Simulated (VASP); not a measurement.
# ZrTi2B3 (P4/mmm) in VASP: relaxation of cell and atoms with PBE

Aim: the relaxation of cell and atoms of ZrTi2B3 with PBE.

All numbers are computed with VASP 6.6.1; they aren't measurements. Logs are shortened: lines on timing, memory, paths and dates and some standing lists are left out, and cuts for length are marked.

## 1. The cell of the first run

It takes space group P4/mmm (No. 123, tetragonal). Conventional cell: a = 3.233 Å, b = 3.233 Å, c = 6.963 Å, α = 90.00°, β = 90.00°, γ = 90.00°. Zr (site symmetry 4/mmm) has 8 Ti at 2.50 Å and 4 Zr at 3.23 Å within 3.3 Å. Within 2.7 Å of Ti (site symmetry 4mm) lie 1 Ti at 2.01 Å and 1 B at 2.48 Å and 4 Zr at 2.50 Å. B (site symmetry 4/mmm) has 4 B at 1.62 Å within 2.2 Å. Within 2.3 Å of B (site symmetry mmm) lie 6 B at 1.62 to 2.29 Å.

The cell was generated, and may not be a known phase.

## 2. Relaxation of cell and atoms, PBE

INCAR

```
PREC     = Accurate       # precision mode
ENCUT    = 500            # plane-wave cutoff, eV
EDIFF    = 1E-7           # SCF threshold, eV
ISMEAR   = 0              # smearing method
SIGMA    = 0.2            # smearing width, eV
LREAL    = False          # projectors in reciprocal space
LASPH    = True           # aspherical terms in the spheres
NELM     = 120            # most SCF steps
ALGO     = Normal         # electronic algorithm
ISIF     = 3              # what is computed and relaxed
LWAVE    = False          # write WAVECAR
LCHARG   = False          # write CHGCAR
GGA      = PE             # functional
IBRION   = 2              # ionic algorithm
NSW      = 36             # ionic steps
EDIFFG   = -0.08          # ionic threshold
GGA_COMPAT= False        
NELMIN   = 4
```

KPOINTS

```
regular mesh
0
Gamma
  5 5 3
```

POSCAR

```
ZrTi2B3
1.0
    3.2331137700      0.0000000000      0.0000000000
    0.0000000000      3.2331137700      0.0000000000
    0.0000000000      0.0000000000      6.9631077500
Zr Ti B
1 2 3
Direct
    0.5000000000      0.5000000000      0.0000000000
    0.0000000000      0.0000000000      0.1442175600
    0.0000000000      0.0000000000      0.8557824400
    0.0000000000      0.0000000000      0.5000000000
    0.0000000000      0.5000000000      0.5000000000
    0.5000000000      0.0000000000      0.5000000000
```

Potentials or basis: VASP PAW PBE potentials, release 64 (Zr_sv, Ti_sv, B).

The run is started by

```sh
$ cat potpaw_PBE.64/Zr_sv/POTCAR potpaw_PBE.64/Ti_sv/POTCAR potpaw_PBE.64/B/POTCAR > POTCAR
$ mpirun -np 1 vasp_std > vasp.out
```

OUTCAR:

```text
PREC = Accurate
   ENCUT = 500
   EDIFF = 1E-7
   ISMEAR = 0
   LREAL = False
   LASPH = True
   NELM = 120
   ISIF = 3
   GGA = PE
   IBRION = 2
   NSW = 36
   EDIFFG = -0.08
   NELMIN = 4

 ion  position               nearest neighbor table
   1  0.500  0.500  0.000-   2 2.50   3 2.50   2 2.50   3 2.50   2 2.50   3 2.50   2 2.50   3 2.50

   2  0.000  0.000  0.144-   3 2.01   4 2.48   1 2.50   1 2.50   1 2.50   1 2.50
   3  0.000  0.000  0.856-   2 2.01   4 2.48   1 2.50   1 2.50   1 2.50   1 2.50
   4  0.000  0.000  0.500-   5 1.62   6 1.62   5 1.62   6 1.62   2 2.48   3 2.48
   5  0.000  0.500  0.500-   4 1.62   4 1.62
   6  0.500  0.000  0.500-   4 1.62   4 1.62

  LATTYP: Found a simple tetragonal cell.
 ALAT       =     3.2331137700
 C/A-ratio  =     2.1536847279

  Lattice vectors:

 A1 = (   3.2331137700,   0.0000000000,   0.0000000000)
 A2 = (   0.0000000000,   3.2331137700,   0.0000000000)
 A3 = (   0.0000000000,   0.0000000000,   6.9631077500)

Analysis of symmetry for initial positions (statically):
=====================================================================
 Subroutine PRICEL returns:
 Original cell was already a primitive cell.

 Routine SETGRP: Setting up the symmetry group for a
 simple tetragonal supercell.

 Subroutine GETGRP returns: Found 16 space group operations
 (whereof 16 operations were pure point group operations)
 out of a pool of 16 trial point group operations.

The static configuration has the point symmetry D_4h.

Analysis of symmetry for dynamics (positions and initial velocities):
=====================================================================
 Subroutine PRICEL returns:
 Original cell was already a primitive cell.

 Routine SETGRP: Setting up the symmetry group for a
 simple tetragonal supercell.

 Subroutine GETGRP returns: Found 16 space group operations
 (whereof 16 operations were pure point group operations)
 out of a pool of 16 trial point group operations.

The dynamic configuration has the point symmetry D_4h.

 Subroutine INISYM returns: Found 16 space group operations
 (whereof 16 operations are pure point group operations),
 and found     1 'primitive' translations

----------------------------------------------------------------------------------------

                                     Primitive cell

[... 85 lines left out ...]
   EDIFF  = 0.1E-06   stopping-criterion for ELM
   LREAL  =      F    real-space projection
   EDIFFG = -.8E-01   stopping-criterion for IOM
   NSW    =     36    number of steps for IOM
   IBRION =      2    ionic relax: 0-MD 1-quasi-New 2-CG
   NFREE  =      1    steps in history (QN), initial steepest desc. (CG)
   ISIF   =      3    stress and relaxation
   ISYM   =      2    0-nonsym 1-usesym 2-fastsym
   POTIM  = 0.5000    time-step for ionic-motion
   TEBEG  =    0.0;   TEEND  =   0.0 temperature during run
   PSTRESS=    0.0 pullay stress
   NELECT =      45.0000    total number of electrons
   NUPDOWN=      -1.0000    fix difference up-down
   EMIN   =  10.00;   EMAX   =-10.00  energy-range for DOS
   EFERMI =   0.00;   METHOD = LEGACY
   ISMEAR =     0;   SIGMA  =   0.20  broadening in eV -4-tet -1-fermi 0-gaus
   EFERMI_NEDOS =   21; number of points for ismear=-14 and -15
   IALGO  =     38    algorithm
   IMIX   =      4    mixing-type and parameters
     AMIX     =   0.40;   BMIX     =  1.00
     AMIX_MAG =   1.60;   BMIX_MAG =  1.00
  volume/ion in A,a.u.               =      12.13        81.86
  Fermi-wavevector in a.u.,A,eV,Ry     =   1.394646  2.635499 26.463840  1.945037
  Thomas-Fermi vector in A             =   2.518175
   LORBIT       =      0    0 simple, 1 ext, 2 COOP (PROOUT), +10 PAW based schemes
   GGA     = PE    functional components
   LHFCALC =     F    Hartree Fock is set to
   AEXX    =    0.0000 exact exchange contribution
   IVDW    =     0    specifies the selected vdW correction
   LEPSILON=     F    determine dielectric tensor
   LRPA    =     F    only Hartree local field effects (RPA)
 conjugate gradient relaxation of ions
 non-spin polarized calculation
 Gauss-broadening in eV      SIGMA  =   0.20
  energy-cutoff  :      500.00
  volume of cell :       72.79
 maximum number of plane-waves:      1865
 NGX is ok and might be reduce to    24

--------------------------------------- Ionic step        1  -------------------------------------------

 number of electron      44.9999996 magnetization

 Free energy of the ion-electron system (eV)
  ---------------------------------------------------
  ext. energy  EPLUGINS =         0.00000000
  ---------------------------------------------------
  free energy    TOTEN  =       -36.44165589 eV

  energy without entropy =      -36.36885130  energy(sigma->0) =      -36.40525359

------------------------ aborting loop because EDIFF is reached ----------------------------------------

  FORCE on cell =-STRESS in cart. coord.  units (eV):
  Direction    XX          YY          ZZ          XY          YZ          ZX
  --------------------------------------------------------------------------------------
  -------------------------------------------------------------------------------------
  Total       14.0717543     14.0717543      8.9828439      0.0000000      0.0000000      0.0000000
  in kB      309.7517260    309.7517260    197.7330860      0.0000000      0.0000000      0.0000000
  external PRESSURE =     272.4121793 kB  Pullay stress =       0.0000000 kB
[... 101 lines left out ...]
  FREE ENERGIE OF THE ION-ELECTRON SYSTEM (eV)
  ---------------------------------------------------
  free  energy   TOTEN  =       -40.2622649610 eV

  energy  without entropy=      -40.1153662685  energy(sigma->0) =      -40.18881561

[... ionic steps 4 to 10 ...]

--------------------------------------- Ionic step       11  -------------------------------------------

 number of electron      44.9999990 magnetization

------------------------ aborting loop because EDIFF is reached ----------------------------------------
[... 75 lines left out ...]
--------------------------------------- Ionic step       13  -------------------------------------------

 number of electron      44.9999985 magnetization

 Free energy of the ion-electron system (eV)
  ---------------------------------------------------
  ext. energy  EPLUGINS =         0.00000000
  ---------------------------------------------------
  free energy    TOTEN  =       -41.98483130 eV

  energy without entropy =      -41.89832845  energy(sigma->0) =      -41.94157987

 E-fermi :   7.3723     XC(G=0): -11.1214

 val. band max:        7.3052649137   @ k =   0.4000   0.2000   0.0000
 cond. band min:       7.4939734406   @ k =   0.2000   0.2000   0.3333
 fundamental gap:      0.1887085269
 Fermi energy:         7.3722891117

 k-point     1 :       0.0000    0.0000    0.0000
  band No.  band energies     occupation
      1     -49.5697      2.00000
      2     -49.5691      2.00000
      3     -41.0267      2.00000
      4     -25.8776      2.00000
      5     -25.8770      2.00000
      6     -25.7267      2.00000
[... 382 lines left out ...]
  FREE ENERGIE OF THE ION-ELECTRON SYSTEM (eV)
  ---------------------------------------------------
  free  energy   TOTEN  =       -41.9848312950 eV

  energy  without entropy=      -41.8983284483  energy(sigma->0) =      -41.94157987

 reached required accuracy - stopping structural energy minimisation
```

It took 4.2 min on 1 thread of Intel Xeon 8481C, shared host; peak memory 0.19 GiB.

Results:

```yaml
Free_energy: -41.9848 eV
Relaxed_volume: 14.09 Å³/atom
Relaxed_cell: a = 3.154 Å, b = 3.154 Å, c = 8.495 Å, α = 90.00°, β = 90.00°, γ = 90.00°
Space_group_after_relaxing_to_0.1_Å: P4/mmm (No. 123)
Energy_gained_by_relaxing: 923.9 meV/atom
Ionic_steps: 13
Pressure_after_relaxing: 0.1 GPa
Largest_force_after_relaxing: 0.023 eV/Å
Band_gap_on_the_k_mesh: zero (an odd number of electrons rules out a gap without spin polarisation)
```

Forces in eV/Å, atoms in the order of the input:
```
Zr   0.000  0.000  0.000
Ti   0.000  0.000 -0.023
Ti   0.000  0.000  0.023
B    0.000  0.000  0.000
B    0.000  0.000  0.000
B    0.000  0.000  0.000
```

The path:
```csv
step,energy change (eV),largest force (eV/Å),pressure (GPa),volume (Å³)
1,0.0000,8.3442,27.24,72.79
2,-3.6502,1.0835,-13.81,96.70
3,-3.8206,1.8638,-9.54,91.52
4,-3.8212,1.9389,-9.09,91.07
5,-4.5914,0.8640,-1.74,83.33
6,-4.6865,0.2474,3.05,80.39
7,-5.0201,0.5592,2.73,81.09
8,-5.4522,0.3566,4.65,81.87
9,-5.4855,0.4671,3.61,81.85
10,-5.4902,0.4287,3.91,81.87
11,-5.4763,0.1383,-5.13,88.48
12,-5.5343,0.2676,-0.61,84.87
13,-5.5432,0.0230,0.05,84.52
```

Final structure:
```
Zr Ti B
1.0
     3.15419    0.00000    0.00000
     0.00000    3.15419    0.00000
     0.00000    0.00000    8.49491
Zr Ti B
1 2 3
Direct
  0.50000 0.50000 0.00000
  0.00000 0.00000 0.24703
  0.00000 0.00000 0.75297
  0.00000 0.00000 0.50000
  0.00000 0.50000 0.50000
  0.50000 0.00000 0.50000
```

Levels at points of the mesh, in eV from the Fermi level:
```csv
k point,band 18,band 19,band 20,band 21,band 22,band 23,band 24,band 25,band 26,band 27
"(0.00, 0.00, 0.00)",-2.41,-1.92,-1.79,-0.77,-0.17,0.92,0.92,1.91,1.91,2.17
```

Caveat: the k points lie up to 0.40 Å⁻¹ apart in the final cell, too coarse for converged energies and pressures of a metal; the volume moved by over 15 % at a fixed basis, so the end points are rough; an odd number of electrons without spin polarisation forces a metal; a magnetic or distorted state may lie lower.

The gap in the log of VASP goes by the Fermi energy; the results here count the filled bands.